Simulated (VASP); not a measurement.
# Cr2BiSe4 (Fd-3m) in VASP: single point with PBE

Aim: the single point of Cr2BiSe4 with PBE.

Program: VASP 6.6.1. These are calculated values, not measurements. Logs are shortened: lines on timing, memory, paths and dates and some standing lists are left out, and cuts for length are marked.

## (1) The cell of the first run

Symmetry: Fd-3m, No. 227, cubic system. Conventional cell: a = 10.865 Å, b = 10.865 Å, c = 10.865 Å, α = 90.00°, β = 90.00°, γ = 90.00°. Within 3.4 Å of Bi (site symmetry -43m) lie 4 Se at 2.54 Å. Cr (site symmetry -3m) has 6 Se at 2.61 Å within 3.4 Å. Within 3.4 Å of Se (site symmetry 3m) lie 1 Bi at 2.54 Å and 3 Cr at 2.61 Å.

## (2) Single point, PBE

INCAR

```
ALGO = Normal
EDIFF = 1E-6
ENCUT = 500
GGA = PE
GGA_COMPAT = F
ISIF = 2
ISMEAR = 1
LASPH = T
LCHARG = T
LELF = T
LREAL = F
LVHAR = T
LWAVE = F
NBANDS = 76
NELM = 120
PREC = Accurate
SIGMA = 0.0255
```

KPOINTS

```
k-points
0
Gamma
  4 4 4
```

POSCAR

```
Cr2BiSe4
1.0
    0.0000000000      5.4326810000      5.4326810000
    5.4326810000      0.0000000000      5.4326810000
    5.4326810000      5.4326810000      0.0000000000
Bi Cr Se
2 4 8
Direct
    0.0000000000      0.0000000000      0.0000000000
    0.2500000000      0.2500000000      0.2500000000
    0.6250000000      0.6250000000      0.6250000000
    0.1250000000      0.6250000000      0.6250000000
    0.6250000000      0.6250000000      0.1250000000
    0.6250000000      0.1250000000      0.6250000000
    0.3849000000      0.3849000000      0.3849000000
    0.4047000000      0.8651000000      0.8651000000
    0.3849000000      0.3849000000      0.8453000000
    0.8651000000      0.4047000000      0.8651000000
    0.8453000000      0.3849000000      0.3849000000
    0.8651000000      0.8651000000      0.8651000000
    0.3849000000      0.8453000000      0.3849000000
    0.8651000000      0.8651000000      0.4047000000
```

Potentials or basis: VASP PAW PBE potentials, release 64 (Bi_d, Cr_pv, Se).

Command:

```console
cat potpaw_PBE.64/Bi_d/POTCAR potpaw_PBE.64/Cr_pv/POTCAR potpaw_PBE.64/Se/POTCAR > POTCAR
mpirun -np 1 vasp_std > vasp.out
```

OUTCAR:

```text
EDIFF = 1E-6
   ENCUT = 500
   GGA = PE
   ISIF = 2
   ISMEAR = 1
   LASPH = T
   LREAL = F
   NELM = 120
   PREC = Accurate

 ion  position               nearest neighbor table
   1  0.000  0.000  0.000-   8 2.54  10 2.54  14 2.54  12 2.54
   2  0.250  0.250  0.250-   9 2.54  11 2.54  13 2.54   7 2.54
   3  0.625  0.625  0.625-   8 2.61   9 2.61  10 2.61  11 2.61  13 2.61  14 2.61
   4  0.125  0.625  0.625-   7 2.61  12 2.61  10 2.61   9 2.61  13 2.61  14 2.61
   5  0.625  0.625  0.125-   7 2.61  12 2.61  10 2.61  11 2.61   8 2.61  13 2.61
   6  0.625  0.125  0.625-   7 2.61  12 2.61   9 2.61  11 2.61   8 2.61  14 2.61
   7  0.385  0.385  0.385-   2 2.54   4 2.61   5 2.61   6 2.61
   8  0.405  0.865  0.865-   1 2.54   3 2.61   5 2.61   6 2.61
   9  0.385  0.385  0.845-   2 2.54   3 2.61   4 2.61   6 2.61
  10  0.865  0.405  0.865-   1 2.54   3 2.61   4 2.61   5 2.61
  11  0.845  0.385  0.385-   2 2.54   3 2.61   5 2.61   6 2.61
  12  0.865  0.865  0.865-   1 2.54   4 2.61   5 2.61   6 2.61
  13  0.385  0.845  0.385-   2 2.54   3 2.61   4 2.61   5 2.61
  14  0.865  0.865  0.405-   1 2.54   3 2.61   4 2.61   6 2.61

  LATTYP: Found a face centered cubic cell.
 ALAT       =    10.8653620000

  Lattice vectors:

 A1 = (   0.0000000000,   5.4326810000,   5.4326810000)
 A2 = (   5.4326810000,   0.0000000000,   5.4326810000)
 A3 = (   5.4326810000,   5.4326810000,   0.0000000000)

Analysis of symmetry for initial positions (statically):
=====================================================================
 Subroutine PRICEL returns:
 Original cell was already a primitive cell.

 Routine SETGRP: Setting up the symmetry group for a
 face centered cubic supercell.

 Subroutine GETGRP returns: Found 48 space group operations
 (whereof 24 operations were pure point group operations)
 out of a pool of 48 trial point group operations.

The static configuration has the point symmetry T_d .
 The point group associated with its full space group is O_h .

Analysis of symmetry for dynamics (positions and initial velocities):
=====================================================================
 Subroutine PRICEL returns:
 Original cell was already a primitive cell.

 Routine SETGRP: Setting up the symmetry group for a
 face centered cubic supercell.

 Subroutine GETGRP returns: Found 48 space group operations
 (whereof 24 operations were pure point group operations)
 out of a pool of 48 trial point group operations.

The dynamic configuration has the point symmetry T_d .
 The point group associated with its full space group is O_h .

 Subroutine INISYM returns: Found 48 space group operations
 (whereof 24 operations are pure point group operations),
 and found     1 'primitive' translations

----------------------------------------------------------------------------------------

                                     Primitive cell

  volume of cell :     320.6805

  direct lattice vectors                    reciprocal lattice vectors
     0.000000000  5.432681000  5.432681000    -0.092035590  0.092035590  0.092035590
     5.432681000  0.000000000  5.432681000     0.092035590 -0.092035590  0.092035590
     5.432681000  5.432681000  0.000000000     0.092035590  0.092035590 -0.092035590

  length of vectors
     7.682971150  7.682971150  7.682971150     0.159410318  0.159410318  0.159410318

  position of ions in fractional coordinates (direct lattice)
     0.000000000  0.000000000  0.000000000
     0.250000000  0.250000000  0.250000000
     0.625000000  0.625000000  0.625000000
     0.125000000  0.625000000  0.625000000
     0.625000000  0.625000000  0.125000000
     0.625000000  0.125000000  0.625000000
     0.384900000  0.384900000  0.384900000
     0.404700000  0.865100000  0.865100000
     0.384900000  0.384900000  0.845300000
     0.865100000  0.404700000  0.865100000
     0.845300000  0.384900000  0.384900000
     0.865100000  0.865100000  0.865100000
     0.384900000  0.845300000  0.384900000
     0.865100000  0.865100000  0.404700000

  ion indices of the primitive-cell ions
   primitive index   ion index
                 1           1
                 2           2
                 3           3
                 4           4
                 5           5
                 6           6
                 7           7
                 8           8
                 9           9
                10          10
                11          11
                12          12
                13          13
                14          14

----------------------------------------------------------------------------------------

 KPOINTS: k-points

Automatic generation of k-mesh.
 Grid dimensions read from file:
 generate k-points for:    4    4    4

 Generating k-lattice:

  Cartesian coordinates                     Fractional coordinates (reciprocal lattice)
    -0.023008897  0.023008897  0.023008897     0.250000000  0.000000000  0.000000000
     0.023008897 -0.023008897  0.023008897     0.000000000  0.250000000  0.000000000
     0.023008897  0.023008897 -0.023008897     0.000000000  0.000000000  0.250000000

  Length of vectors
     0.039852579  0.039852579  0.039852579

  Shift w.r.t. Gamma in fractional coordinates (k-lattice)
     0.000000000  0.000000000  0.000000000

 Subroutine IBZKPT returns following result:
 ===========================================

 Found      8 irreducible k-points:

 Following reciprocal coordinates:
            Coordinates               Weight
  0.000000  0.000000  0.000000      1.000000
  0.250000  0.000000  0.000000      8.000000
  0.500000  0.000000  0.000000      4.000000
  0.250000  0.250000  0.000000      6.000000
  0.500000  0.250000  0.000000     24.000000
 -0.250000  0.250000  0.000000     12.000000
  0.500000  0.500000  0.000000      3.000000
 -0.250000  0.500000  0.250000      6.000000
   k-points           NKPTS =      8   k-points in BZ     NKDIM =      8   number of bands    NBANDS=     76
   number of dos      NEDOS =    301   number of ions     NIONS =     14
   total plane-waves  NPLWV = 175616
   dimension x,y,z NGX =    56 NGY =   56 NGZ =   56
   dimension x,y,z NGXF=   112 NGYF=  112 NGZF=  112
   ions per type =               2   4   8
   NGX,Y,Z   is equivalent  to a cutoff of  12.12, 12.12, 12.12 a.u.
   NGXF,Y,Z  is equivalent  to a cutoff of  24.23, 24.23, 24.23 a.u.
 SYSTEM =  unknown system
   PREC   = accura    normal or accurate (medium, high low for compatibility)
   ISTART =      0    job   : 0-new  1-cont  2-samecut
   ICHARG =      2    charge: 1-file 2-atom 10-const
   ISPIN  =      1    spin polarized calculation?
   LNONCOLLINEAR =      F non collinear calculations
   LSORBIT =      F    spin-orbit coupling
   LASPH  =      T    aspherical Exc in radial PAW
   ENCUT  =  500.0 eV  36.75 Ry    6.06 a.u.  14.01 14.01 14.01*2*pi/ulx,y,z
   NELM   =    120;   NELMIN=  2; NELMDL= -5     # of ELM steps
   EDIFF  = 0.1E-05   stopping-criterion for ELM
   LREAL  =      F    real-space projection
   EDIFFG = 0.1E-04   stopping-criterion for IOM
   NSW    =      0    number of steps for IOM
   IBRION =     -1    ionic relax: 0-MD 1-quasi-New 2-CG
   NFREE  =      0    steps in history (QN), initial steepest desc. (CG)
   ISIF   =      2    stress and relaxation
   ISYM   =      2    0-nonsym 1-usesym 2-fastsym
   POTIM  = 0.5000    time-step for ionic-motion
   TEBEG  =    0.0;   TEEND  =   0.0 temperature during run
   PSTRESS=    0.0 pullay stress
   NELECT =     126.0000    total number of electrons
   NUPDOWN=      -1.0000    fix difference up-down
   EMIN   =  10.00;   EMAX   =-10.00  energy-range for DOS
   EFERMI =   0.00;   METHOD = LEGACY
   ISMEAR =     1;   SIGMA  =   0.03  broadening in eV -4-tet -1-fermi 0-gaus
   EFERMI_NEDOS =   21; number of points for ismear=-14 and -15
   IALGO  =     38    algorithm
   IMIX   =      4    mixing-type and parameters
     AMIX     =   0.40;   BMIX     =  1.00
     AMIX_MAG =   1.60;   BMIX_MAG =  1.00
  volume/ion in A,a.u.               =      22.91       154.58
  Fermi-wavevector in a.u.,A,eV,Ry     =   1.199060  2.265894 19.561697  1.437744
  Thomas-Fermi vector in A             =   2.334932
   LORBIT       =      0    0 simple, 1 ext, 2 COOP (PROOUT), +10 PAW based schemes
   GGA     = PE    functional components
   LHFCALC =     F    Hartree Fock is set to
   AEXX    =    0.0000 exact exchange contribution
   IVDW    =     0    specifies the selected vdW correction
   LEPSILON=     F    determine dielectric tensor
   LRPA    =     F    only Hartree local field effects (RPA)
 non-spin polarized calculation
 Methfessel and Paxton  Order N= 1 SIGMA  =   0.03
  energy-cutoff  :      500.00
  volume of cell :      320.68
 maximum number of plane-waves:      8164
   NGX = 29   NGY = 29   NGZ = 29

 number of electron     125.9999978 magnetization

 Free energy of the ion-electron system (eV)
  ---------------------------------------------------
  ext. energy  EPLUGINS =         0.00000000
  ---------------------------------------------------
  free energy    TOTEN  =       -70.57701302 eV

  energy without entropy =      -70.57634391  energy(sigma->0) =      -70.57678999

 E-fermi :   5.6980     XC(G=0):  -9.9310

 val. band max:        5.6975541319   @ k =  -0.2500   0.2500   0.0000
 cond. band min:       5.7060187322   @ k =   0.5000   0.5000   0.0000
 fundamental gap:      0.0084646003
 Fermi energy:         5.6980067692

 k-point     1 :       0.0000    0.0000    0.0000
  band No.  band energies     occupation
      1     -37.4387      2.00000
      2     -37.4387      2.00000
      3     -37.4387      2.00000
      4     -37.4382      2.00000
      5     -37.4382      2.00000
      6     -37.4352      2.00000
[... 67 lines left out ...]
     74       7.3821      0.00000
     75       7.4025      0.00000
[... 544 lines left out ...]
     74       7.0064      0.00000
     75       7.4269      0.00000
 [bands above 75 left out]

------------------------ aborting loop because EDIFF is reached ----------------------------------------

  FORCE on cell =-STRESS in cart. coord.  units (eV):
  Direction    XX          YY          ZZ          XY          YZ          ZX
  --------------------------------------------------------------------------------------
  -------------------------------------------------------------------------------------
  Total        4.7009786      4.7009786      4.7009786      0.0000000      0.0000000      0.0000000
  in kB       23.4869297     23.4869297     23.4869297      0.0000000      0.0000000      0.0000000
  external PRESSURE =      23.4869297 kB  Pullay stress =       0.0000000 kB

 VOLUME and BASIS-vectors are now :
 -----------------------------------------------------------------------------
  energy-cutoff  :      500.00
  volume of cell :      320.68
      direct lattice vectors                 reciprocal lattice vectors
     0.000000000  5.432681000  5.432681000    -0.092035590  0.092035590  0.092035590
     5.432681000  0.000000000  5.432681000     0.092035590 -0.092035590  0.092035590
     5.432681000  5.432681000  0.000000000     0.092035590  0.092035590 -0.092035590

 POSITION                                       TOTAL-FORCE (eV/Angst)
 -----------------------------------------------------------------------------------
      0.00000      0.00000      0.00000         0.000000      0.000000     -0.000000
      2.71634      2.71634      2.71634         0.000000      0.000000      0.000000
      6.79085      6.79085      6.79085         0.000000      0.000000     -0.000000
      6.79085      4.07451      4.07451         0.000000      0.000000     -0.000000
      4.07451      4.07451      6.79085         0.000000      0.000000     -0.000000
      4.07451      6.79085      4.07451         0.000000      0.000000      0.000000
      4.18208      4.18208      4.18208         2.099438      2.099438      2.099438
      9.39962      6.89842      6.89842        -2.099438      2.099438      2.099438
      6.68328      6.68328      4.18208        -2.099438     -2.099438      2.099438
      6.89842      9.39962      6.89842         2.099438     -2.099438      2.099438
      4.18208      6.68328      6.68328         2.099438     -2.099438     -2.099438
      9.39962      9.39962      9.39962        -2.099438     -2.099438     -2.099438
      6.68328      4.18208      6.68328        -2.099438      2.099438     -2.099438
      6.89842      6.89842      9.39962         2.099438      2.099438     -2.099438
 -----------------------------------------------------------------------------------
    total drift:                               -0.000000      0.000000      0.000000

  FREE ENERGIE OF THE ION-ELECTRON SYSTEM (eV)
  ---------------------------------------------------
  free  energy   TOTEN  =       -70.5770130218 eV

  energy  without entropy=      -70.5763439149  energy(sigma->0) =      -70.57678999
```

It took 5.1 min on 1 thread of Intel Xeon 8481C, shared host; peak memory 0.5 GiB.

Results:

* Free energy: -70.5770 eV
* Pressure: 2.3 GPa
* Largest force: 3.636 eV/Å
* Band gap on the k mesh: zero (bands 63 and 64 overlap by 0.08 eV)

Forces in eV/Å, atoms in the order of the input:
```
Bi   0.000  0.000  0.000
Bi   0.000  0.000  0.000
Cr   0.000  0.000  0.000
Cr   0.000  0.000  0.000
Cr   0.000  0.000  0.000
Cr   0.000  0.000  0.000
Se   2.099  2.099  2.099
Se  -2.099  2.099  2.099
Se  -2.099 -2.099  2.099
Se   2.099 -2.099  2.099
Se   2.099 -2.099 -2.099
Se  -2.099 -2.099 -2.099
Se  -2.099  2.099 -2.099
Se   2.099  2.099 -2.099
```

Caveat: spin-orbit coupling is left out, which moves the levels of the heavy elements; the run has no spin polarisation; forces of over 1 eV/Å act on the atoms, so gaps and moduli don't describe the material at rest.
